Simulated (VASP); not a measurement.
# ThTe2 (Fm-3m) in VASP: notebook

Runs on ThTe2. Level: PBE. Tasks: single point.

Program: VASP 6.6.1. These are calculated values, not measurements. Logs are shortened: lines on timing, memory, paths and dates and some standing lists are left out, and cuts for length are marked.

**1. The cell of the first run**

It takes space group Fm-3m (No. 225, cubic). The conventional cell has a = 7.547 Å, b = 7.547 Å, c = 7.547 Å, α = 90.00°, β = 90.00°, γ = 90.00°. Within 4.3 Å of Th (site symmetry m-3m) lie 8 Te at 3.27 Å. Within 4.3 Å of Te (site symmetry -43m) lie 4 Th at 3.27 Å and 6 Te at 3.77 Å.

**2. Single point, PBE**

Input file INCAR:

```
PREC = Accurate ; ENCUT = 500
EDIFF = 1E-6 ; ISMEAR = -5
SIGMA = 0.1 ; LREAL = F
LASPH = T ; NELM = 200
ALGO = Normal ; ISIF = 2
LWAVE = F ; LCHARG = F
GGA = PE ; NBANDS = 19
GGA_COMPAT = F ; LMAXMIX = 6
```

Input file KPOINTS:

```
Automatic mesh
0
Gamma
  6 6 6
```

Input file POSCAR:

```
ThTe2
1.0
    0.0000000000      3.7733489840      3.7733489840
    3.7733489840      0.0000000000      3.7733489840
    3.7733489840      3.7733489840      0.0000000000
Th Te
1 2
Direct
    0.0000000000      0.0000000000      0.0000000000
    0.2500000000      0.2500000000      0.2500000000
    0.7500000000      0.7500000000      0.7500000000
```

Potentials or basis: VASP PAW PBE potentials, release 64 (Th, Te).

On the command line:

```
$ cat potpaw_PBE.64/Th/POTCAR potpaw_PBE.64/Te/POTCAR > POTCAR
$ mpirun -np 1 vasp_std > vasp.out
```

OUTCAR:

```text
PREC = Accurate
   ENCUT = 500
   EDIFF = 1E-6
   ISMEAR = -5
   LREAL = F
   LASPH = T
   NELM = 200
   ISIF = 2
   GGA = PE

 ion  position               nearest neighbor table
   1  0.000  0.000  0.000-   3 3.27   3 3.27   3 3.27   2 3.27   3 3.27   2 3.27   2 3.27   2 3.27

   2  0.250  0.250  0.250-   1 3.27   1 3.27   1 3.27   1 3.27
   3  0.750  0.750  0.750-   1 3.27   1 3.27   1 3.27   1 3.27

  LATTYP: Found a face centered cubic cell.
 ALAT       =     7.5466979680

  Lattice vectors:

 A1 = (   0.0000000000,   3.7733489840,   3.7733489840)
 A2 = (   3.7733489840,   0.0000000000,   3.7733489840)
 A3 = (   3.7733489840,   3.7733489840,   0.0000000000)

Analysis of symmetry for initial positions (statically):
=====================================================================
 Subroutine PRICEL returns:
 Original cell was already a primitive cell.

 Routine SETGRP: Setting up the symmetry group for a
 face centered cubic supercell.

 Subroutine GETGRP returns: Found 48 space group operations
 (whereof 48 operations were pure point group operations)
 out of a pool of 48 trial point group operations.

The static configuration has the point symmetry O_h .

Analysis of symmetry for dynamics (positions and initial velocities):
=====================================================================
 Subroutine PRICEL returns:
 Original cell was already a primitive cell.

 Routine SETGRP: Setting up the symmetry group for a
 face centered cubic supercell.

 Subroutine GETGRP returns: Found 48 space group operations
 (whereof 48 operations were pure point group operations)
 out of a pool of 48 trial point group operations.

The dynamic configuration has the point symmetry O_h .

 Subroutine INISYM returns: Found 48 space group operations
 (whereof 48 operations are pure point group operations),
 and found     1 'primitive' translations

----------------------------------------------------------------------------------------

                                     Primitive cell

  volume of cell :     107.4511

  direct lattice vectors                    reciprocal lattice vectors
     0.000000000  3.773348984  3.773348984    -0.132508284  0.132508284  0.132508284
     3.773348984  0.000000000  3.773348984     0.132508284 -0.132508284  0.132508284
     3.773348984  3.773348984  0.000000000     0.132508284  0.132508284 -0.132508284

  length of vectors
     5.336321309  5.336321309  5.336321309     0.229511081  0.229511081  0.229511081

  position of ions in fractional coordinates (direct lattice)
     0.000000000  0.000000000  0.000000000
     0.250000000  0.250000000  0.250000000
     0.750000000  0.750000000  0.750000000

  ion indices of the primitive-cell ions
   primitive index   ion index
                 1           1
                 2           2
                 3           3

----------------------------------------------------------------------------------------

 KPOINTS: Automatic mesh

Automatic generation of k-mesh.
 Grid dimensions read from file:
 generate k-points for:    6    6    6

 Generating k-lattice:

  Cartesian coordinates                     Fractional coordinates (reciprocal lattice)
    -0.022084714  0.022084714  0.022084714     0.166666667  0.000000000  0.000000000
     0.022084714 -0.022084714  0.022084714     0.000000000  0.166666667  0.000000000
     0.022084714  0.022084714 -0.022084714     0.000000000  0.000000000  0.166666667

  Length of vectors
     0.038251847  0.038251847  0.038251847

  Shift w.r.t. Gamma in fractional coordinates (k-lattice)
     0.000000000  0.000000000  0.000000000

 TETIRR: Found     35 inequivalent tetrahedra from     1296

 Subroutine IBZKPT returns following result:
 ===========================================

 Found     16 irreducible k-points:

 Following reciprocal coordinates:
            Coordinates               Weight
  0.000000  0.000000  0.000000      1.000000
  0.166667  0.000000  0.000000      8.000000
  0.333333  0.000000  0.000000      8.000000
  0.500000  0.000000  0.000000      4.000000
  0.166667  0.166667  0.000000      6.000000
  0.333333  0.166667  0.000000     24.000000
[... 8 lines left out ...]
 -0.333333  0.333333  0.166667     24.000000
 -0.333333  0.500000  0.166667     12.000000
   k-points           NKPTS =     16   k-points in BZ     NKDIM =     16   number of bands    NBANDS=     19
   number of dos      NEDOS =    301   number of ions     NIONS =      3
   total plane-waves  NPLWV =  64000
   dimension x,y,z NGX =    40 NGY =   40 NGZ =   40
   dimension x,y,z NGXF=    80 NGYF=   80 NGZF=   80
   ions per type =               1   2
   NGX,Y,Z   is equivalent  to a cutoff of  12.46, 12.46, 12.46 a.u.
   NGXF,Y,Z  is equivalent  to a cutoff of  24.92, 24.92, 24.92 a.u.
 SYSTEM =  unknown system
   PREC   = accura    normal or accurate (medium, high low for compatibility)
   ISTART =      0    job   : 0-new  1-cont  2-samecut
   ICHARG =      2    charge: 1-file 2-atom 10-const
   ISPIN  =      1    spin polarized calculation?
   LNONCOLLINEAR =      F non collinear calculations
   LSORBIT =      F    spin-orbit coupling
   LASPH  =      T    aspherical Exc in radial PAW
   ENCUT  =  500.0 eV  36.75 Ry    6.06 a.u.   9.73  9.73  9.73*2*pi/ulx,y,z
   NELM   =    200;   NELMIN=  2; NELMDL= -5     # of ELM steps
   EDIFF  = 0.1E-05   stopping-criterion for ELM
   LREAL  =      F    real-space projection
   EDIFFG = 0.1E-04   stopping-criterion for IOM
   NSW    =      0    number of steps for IOM
   IBRION =     -1    ionic relax: 0-MD 1-quasi-New 2-CG
   NFREE  =      0    steps in history (QN), initial steepest desc. (CG)
   ISIF   =      2    stress and relaxation
   ISYM   =      2    0-nonsym 1-usesym 2-fastsym
   POTIM  = 0.5000    time-step for ionic-motion
   TEBEG  =    0.0;   TEEND  =   0.0 temperature during run
   PSTRESS=    0.0 pullay stress
   NELECT =      24.0000    total number of electrons
   NUPDOWN=      -1.0000    fix difference up-down
   EMIN   =  10.00;   EMAX   =-10.00  energy-range for DOS
   EFERMI =   0.00;   METHOD = LEGACY
   ISMEAR =    -5;   SIGMA  =   0.10  broadening in eV -4-tet -1-fermi 0-gaus
   EFERMI_NEDOS =   21; number of points for ismear=-14 and -15
   IALGO  =     38    algorithm
   IMIX   =      4    mixing-type and parameters
     AMIX     =   0.40;   BMIX     =  1.00
     AMIX_MAG =   1.60;   BMIX_MAG =  1.00
  volume/ion in A,a.u.               =      35.82       241.71
  Fermi-wavevector in a.u.,A,eV,Ry     =   0.993287  1.877041 13.423779  0.986620
  Thomas-Fermi vector in A             =   2.125159
   LORBIT       =      0    0 simple, 1 ext, 2 COOP (PROOUT), +10 PAW based schemes
   GGA     = PE    functional components
   LHFCALC =     F    Hartree Fock is set to
   AEXX    =    0.0000 exact exchange contribution
   IVDW    =     0    specifies the selected vdW correction
   LEPSILON=     F    determine dielectric tensor
   LRPA    =     F    only Hartree local field effects (RPA)
 non-spin polarized calculation
 Fermi weights with tetrahedron method with Bloechl corrections
  energy-cutoff  :      500.00
  volume of cell :      107.45
 maximum number of plane-waves:      2764
   NGX = 19   NGY = 19   NGZ = 19

 number of electron      24.0000001 magnetization

 Free energy of the ion-electron system (eV)
  ---------------------------------------------------
  ext. energy  EPLUGINS =         0.00000000
  ---------------------------------------------------
  free energy    TOTEN  =       -17.15100274 eV

  energy without entropy =      -17.15100274  energy(sigma->0) =      -17.15100274

 E-fermi :   5.5994     XC(G=0):  -9.1588

 val. band max:        5.5913573657   @ k =   0.5000   0.5000   0.0000
 cond. band min:       6.4215127782   @ k =   0.5000   0.5000   0.0000
 fundamental gap:      0.8301554125
 Fermi energy:         5.5994375466

 k-point     1 :       0.0000    0.0000    0.0000
  band No.  band energies     occupation
      1     -34.3034      2.00000
      2     -12.1944      2.00000
      3     -12.1944      2.00000
      4     -12.1944      2.00000
      5      -5.8936      2.00000
      6      -3.8057      2.00000
[... 11 lines left out ...]
     18       8.0295      0.00000
     19       8.4382      0.00000

 k-point     2 :       0.1667    0.0000    0.0000
  band No.  band energies     occupation
      1     -34.3030      2.00000
      2     -12.2328      2.00000
      3     -12.1984      2.00000
      4     -12.1984      2.00000
      5      -5.6949      2.00000
      6      -3.9960      2.00000
[... 11 lines left out ...]
     18       7.8892      0.00000
     19       8.0615      0.00000

 k-point     3 :       0.3333    0.0000    0.0000
  band No.  band energies     occupation
      1     -34.3024      2.00000
      2     -12.3063      2.00000
      3     -12.2065      2.00000
      4     -12.2065      2.00000
      5      -5.2659      2.00000
      6      -4.3219      2.00000
[... 11 lines left out ...]
     18       7.7310      0.00000
     19       8.1088      0.00000

 k-point     4 :       0.5000    0.0000    0.0000
  band No.  band energies     occupation
      1     -34.3020      2.00000
      2     -12.3414      2.00000
      3     -12.2105      2.00000
      4     -12.2105      2.00000
      5      -5.0321      2.00000
      6      -4.4627      2.00000
[... 231 lines left out ...]
     18       7.7607      0.00000
     19       7.7818      0.00000

 k-point    15 :      -0.3333    0.3333    0.1667
  band No.  band energies     occupation
      1     -34.3017      2.00000
      2     -12.3094      2.00000
      3     -12.2745      2.00000
      4     -12.2246      2.00000
      5      -4.7295      2.00000
      6      -4.5825      2.00000
[... 11 lines left out ...]
     18       7.7177      0.00000
     19       7.7872      0.00000

 k-point    16 :      -0.3333    0.5000    0.1667
  band No.  band energies     occupation
      1     -34.3015      2.00000
      2     -12.3262      2.00000
      3     -12.2641      2.00000
      4     -12.2326      2.00000
      5      -4.6241      2.00000
      6      -4.6184      2.00000
[... 11 lines left out ...]
     18       7.7254      0.00000
     19       7.7996      0.00000

------------------------ aborting loop because EDIFF is reached ----------------------------------------

  FORCE on cell =-STRESS in cart. coord.  units (eV):
  Direction    XX          YY          ZZ          XY          YZ          ZX
  --------------------------------------------------------------------------------------
  -------------------------------------------------------------------------------------
  Total       -0.0306849     -0.0306849     -0.0306849      0.0000000      0.0000000     -0.0000000
  in kB       -0.4575344     -0.4575344     -0.4575344      0.0000000      0.0000000     -0.0000000
  external PRESSURE =      -0.4575344 kB  Pullay stress =       0.0000000 kB

 VOLUME and BASIS-vectors are now :
 -----------------------------------------------------------------------------
  energy-cutoff  :      500.00
  volume of cell :      107.45
      direct lattice vectors                 reciprocal lattice vectors
     0.000000000  3.773348984  3.773348984    -0.132508284  0.132508284  0.132508284
     3.773348984  0.000000000  3.773348984     0.132508284 -0.132508284  0.132508284
     3.773348984  3.773348984  0.000000000     0.132508284  0.132508284 -0.132508284

 POSITION                                       TOTAL-FORCE (eV/Angst)
 -----------------------------------------------------------------------------------
      0.00000      0.00000      0.00000        -0.000000      0.000000      0.000000
      1.88667      1.88667      1.88667         0.000000      0.000000      0.000000
      5.66002      5.66002      5.66002        -0.000000     -0.000000     -0.000000
 -----------------------------------------------------------------------------------
    total drift:                               -0.000000      0.000000      0.000000

  FREE ENERGIE OF THE ION-ELECTRON SYSTEM (eV)
  ---------------------------------------------------
  free  energy   TOTEN  =       -17.1510027363 eV

  energy  without entropy=      -17.1510027363  energy(sigma->0) =      -17.15100274
```

It took 21 s on 1 thread of Intel Xeon 6975P-C (Granite Rapids), shared host; peak memory 0.25 GiB.

Results:

* Free energy: -17.1510 eV
* Pressure: 0.0 GPa
* Band gap on the k mesh: 0.83 eV

Caveat: an empty level that is flat over the whole mesh can mark a ghost state of the potentials, or a narrow d or f band; spin-orbit coupling is left out, which moves the levels of the heavy elements. A k mesh can miss the band edges.

**3. Single point, PBE**

Input file INCAR:

```
SYSTEM = ThTe2
  ALGO = Normal
  EDIFF = 1E-6
  ENCUT = 500
  GGA = PE
  GGA_COMPAT = .FALSE.
  ISIF = 2
  ISMEAR = 0
  LASPH = .TRUE.
  LCHARG = .TRUE.
  LELF = .TRUE.
  LMAXMIX = 6
  LREAL = .FALSE.
  LVHAR = .TRUE.
  LWAVE = .FALSE.
  NBANDS = 19
  NELM = 200
  PREC = Accurate
  SIGMA = 0.05
```

Input file KPOINTS:

```
k-points
0
G
  6 6 6
  0 0 0
```

POSCAR is that of step 2.

Potentials or basis: VASP PAW PBE potentials, release 64 (Th, Te).

On the command line:

```
$ cat potpaw_PBE.64/Th/POTCAR potpaw_PBE.64/Te/POTCAR > POTCAR
$ mpirun -np 1 vasp_std > vasp.out
```

It took 23 s on 1 thread of Intel Xeon 6975P-C (Granite Rapids), shared host; peak memory 0.25 GiB.

It converged, with:

| Quantity | Value |
| --- | --- |
| Free energy | -17.1510 eV |
| Pressure | 0.0 GPa |
| Band gap on the k mesh | 0.83 eV |

Levels at points of the mesh, in eV from the valence-band top:
| k point | band 9 | band 10 | band 11 | band 12 | band 13 | band 14 | band 15 | band 16 |
| --- | --- | --- | --- | --- | --- | --- | --- | --- |
| (0.00, 0.00, 0.00) | -3.70 | -0.43 | -0.43 | -0.43 | 1.09 | 1.09 | 2.13 | 2.13 |
| (0.50, 0.00, 0.00) | -2.44 | -1.96 | -1.58 | -1.58 | 1.60 | 1.60 | 1.70 | 1.98 |
| (0.50, 0.50, 0.00) | -2.78 | -0.94 | -0.94 | 0.00 | 0.83 | 1.67 | 1.95 | 1.95 |

Caveat: spin-orbit coupling is left out, which moves the levels of the heavy elements.
